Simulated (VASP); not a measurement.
# Eu (Fm-3m) in VASP: single point with PBE

Aim: the single point of Eu with PBE.

All numbers are computed with VASP 6.6.1; they aren't measurements. Logs are shortened: lines on timing, memory, paths and dates and some standing lists are left out, and cuts for length are marked.

### 1 The cell of the first run

It takes space group Fm-3m (No. 225, cubic). The conventional cell has a = 4.941 Å, b = 4.941 Å, c = 4.941 Å, α = 90.00°, β = 90.00°, γ = 90.00°. Eu (site symmetry m-3m) has 12 Eu at 3.49 Å within 4.6 Å.

This isn't the form of Eu at room conditions, which is bcc.

### 2 Single point, PBE

The input, INCAR:

```
SYSTEM = Eu
PREC = Accurate ; ENCUT = 690
EDIFF = 1E-6 ; ISMEAR = -1
SIGMA = 0.13605693000000002 ; LREAL = .False.
LASPH = .True. ; NELM = 300
ALGO = All ; ISIF = 2
LWAVE = .False. ; LCHARG = .False.
GGA = PE ; NBANDS = 14
GGA_COMPAT = .False. ; LMAXMIX = 6
ISEARCH = 1 ; KPAR = 4
```

The input, KPOINTS:

```
Automatic mesh
0
Gamma
  12 12 12
  0 0 0
```

The input, POSCAR:

```
Eu
1.0
    0.0000000000      2.4705613743      2.4705613743
    2.4705613743      0.0000000000      2.4705613743
    2.4705613743      2.4705613743      0.0000000000
Eu
1
Direct
    0.0000000000      0.0000000000      0.0000000000
```

Potentials or basis: VASP PAW PBE potentials, release 64 (Eu).

Started as:

```sh
$ cat potpaw_PBE.64/Eu/POTCAR > POTCAR
$ mpirun -np 4 vasp_std > vasp.out
```

OUTCAR:

```text
SYSTEM = Eu
   PREC = Accurate
   ENCUT = 690
   EDIFF = 1E-6
   ISMEAR = -1
   LREAL = .False.
   LASPH = .True.
   NELM = 300
   ISIF = 2
   GGA = PE

 ion  position               nearest neighbor table
   1  0.000  0.000  0.000-

  LATTYP: Found a face centered cubic cell.
 ALAT       =     4.9411227486

  Lattice vectors:

 A1 = (   0.0000000000,   2.4705613743,   2.4705613743)
 A2 = (   2.4705613743,   0.0000000000,   2.4705613743)
 A3 = (   2.4705613743,   2.4705613743,   0.0000000000)

Analysis of symmetry for initial positions (statically):
=====================================================================
 Subroutine PRICEL returns:
 Original cell was already a primitive cell.

 Routine SETGRP: Setting up the symmetry group for a
 face centered cubic supercell.

 Subroutine GETGRP returns: Found 48 space group operations
 (whereof 48 operations were pure point group operations)
 out of a pool of 48 trial point group operations.

The static configuration has the point symmetry O_h .

Analysis of symmetry for dynamics (positions and initial velocities):
=====================================================================
 Subroutine PRICEL returns:
 Original cell was already a primitive cell.

 Routine SETGRP: Setting up the symmetry group for a
 face centered cubic supercell.

 Subroutine GETGRP returns: Found 48 space group operations
 (whereof 48 operations were pure point group operations)
 out of a pool of 48 trial point group operations.

The dynamic configuration has the point symmetry O_h .

 Subroutine INISYM returns: Found 48 space group operations
 (whereof 48 operations are pure point group operations),
 and found     1 'primitive' translations

----------------------------------------------------------------------------------------

                                     Primitive cell

  volume of cell :      30.1590

  direct lattice vectors                    reciprocal lattice vectors
     0.000000000  2.470561374  2.470561374    -0.202383153  0.202383153  0.202383153
     2.470561374  0.000000000  2.470561374     0.202383153 -0.202383153  0.202383153
     2.470561374  2.470561374  0.000000000     0.202383153  0.202383153 -0.202383153

  length of vectors
     3.493901402  3.493901402  3.493901402     0.350537903  0.350537903  0.350537903

  position of ions in fractional coordinates (direct lattice)
     0.000000000  0.000000000  0.000000000
[... 75 lines left out ...]
   NELM   =    300;   NELMIN=  2; NELMDL= -5     # of ELM steps
   EDIFF  = 0.1E-05   stopping-criterion for ELM
   LREAL  =      F    real-space projection
[... 7 lines left out ...]
   TEBEG  =    0.0;   TEEND  =   0.0 temperature during run
   PSTRESS=    0.0 pullay stress
   NELECT =      17.0000    total number of electrons
   NUPDOWN=      -1.0000    fix difference up-down
   EMIN   =  10.00;   EMAX   =-10.00  energy-range for DOS
   EFERMI =   0.00;   METHOD = LEGACY
   ISMEAR =    -1;   SIGMA  =   0.14  broadening in eV -4-tet -1-fermi 0-gaus
   EFERMI_NEDOS =   21; number of points for ismear=-14 and -15
   IALGO  =     58    algorithm
   IMIX   =      4    mixing-type and parameters
     AMIX     =   0.40;   BMIX     =  1.00
     AMIX_MAG =   1.60;   BMIX_MAG =  1.00
  volume/ion in A,a.u.               =      30.16       203.52
  Fermi-wavevector in a.u.,A,eV,Ry     =   1.352339  2.555550 24.882608  1.828820
  Thomas-Fermi vector in A             =   2.479686
   LORBIT       =      0    0 simple, 1 ext, 2 COOP (PROOUT), +10 PAW based schemes
   GGA     = PE    functional components
   LHFCALC =     F    Hartree Fock is set to
   AEXX    =    0.0000 exact exchange contribution
   IVDW    =     0    specifies the selected vdW correction
   LEPSILON=     F    determine dielectric tensor
   LRPA    =     F    only Hartree local field effects (RPA)
 non-spin polarized calculation
  energy-cutoff  :      690.00
  volume of cell :       30.16
 maximum number of plane-waves:      1258
 NGX is ok and might be reduce to    30

 number of electron      16.9999999 magnetization

 Free energy of the ion-electron system (eV)
  ---------------------------------------------------
  ext. energy  EPLUGINS =         0.00000000
  ---------------------------------------------------
  free energy    TOTEN  =        -5.07010435 eV

  energy without entropy =       -3.93857890  energy(sigma->0) =       -4.50434162

 E-fermi :   3.3364     XC(G=0): -10.4066

 val. band max:        3.3348351898   @ k =   0.4167   0.3333   0.0833
 cond. band min:       3.3356333846   @ k =   0.5000   0.3333   0.1667
 fundamental gap:      0.0007981948
 Fermi energy:         3.3363575830

 k-point     1 :       0.0000    0.0000    0.0000
  band No.  band energies     occupation
      1     -37.4617      2.00000
      2     -15.7309      2.00000
      3     -15.7309      2.00000
      4     -15.7309      2.00000
      5      -0.8065      2.00000
      6       3.0513      1.77940
      7       3.2596      1.27078
      8       3.2596      1.27077
      9       3.2596      1.27077
     10       3.5521      0.33689
     11       3.5521      0.33689
     12       3.5521      0.33689
     13       5.8402      0.00000
     14       5.8402      0.00000
[... 377 lines left out ...]
      1     -37.3125      2.00000
      2     -16.8492      2.00000
      3     -16.1209      2.00000
      4     -15.9323      2.00000
      5       2.3728      1.99832
      6       3.0220      1.81827
      7       3.2616      1.26381
      8       3.2827      1.18998
      9       3.3933      0.78900
     10       3.4486      0.60560
     11       3.4892      0.48709
     12       3.5172      0.41541
     13       4.5535      0.00026
     14       5.5736      0.00000

 [... further k-points ...]

------------------------ aborting loop because EDIFF is reached ----------------------------------------

  FORCE on cell =-STRESS in cart. coord.  units (eV):
  Direction    XX          YY          ZZ          XY          YZ          ZX
  --------------------------------------------------------------------------------------
  -------------------------------------------------------------------------------------
  Total       -0.0069969     -0.0069969     -0.0069969     -0.0000000      0.0000000     -0.0000000
  in kB       -0.3717059     -0.3717059     -0.3717059     -0.0000000      0.0000000     -0.0000000
  external PRESSURE =      -0.3717059 kB  Pullay stress =       0.0000000 kB

 VOLUME and BASIS-vectors are now :
 -----------------------------------------------------------------------------
  energy-cutoff  :      690.00
  volume of cell :       30.16
      direct lattice vectors                 reciprocal lattice vectors
     0.000000000  2.470561374  2.470561374    -0.202383153  0.202383153  0.202383153
     2.470561374  0.000000000  2.470561374     0.202383153 -0.202383153  0.202383153
     2.470561374  2.470561374  0.000000000     0.202383153  0.202383153 -0.202383153

 POSITION                                       TOTAL-FORCE (eV/Angst)
 -----------------------------------------------------------------------------------
      0.00000      0.00000      0.00000        -0.000000      0.000000     -0.000000
 -----------------------------------------------------------------------------------
    total drift:                               -0.000000     -0.000000      0.000000

  FREE ENERGIE OF THE ION-ELECTRON SYSTEM (eV)
  ---------------------------------------------------
  free  energy   TOTEN  =        -5.0701043470 eV

  energy  without entropy=       -3.9385685830  energy(sigma->0) =       -4.50433646
```

It took 85 s on 4 MPI ranks of Intel Xeon Platinum 8259CL at 2.50GHz (Skylake/Cascade Lake), shared host; peak memory 0.24 GiB.

Results:

```yaml
Free_energy: -5.0701 eV
Pressure: 0.0 GPa
Band_gap_on_the_k_mesh: zero (an odd number of electrons rules out a gap without spin polarisation)
```

Caveat: spin-orbit coupling is left out, which moves the levels of the heavy elements; semilocal functionals describe open f shells poorly, which spoils levels, moments and volumes. Spin polarisation is off, so any magnetic state and its effect on volume and gap are missing.
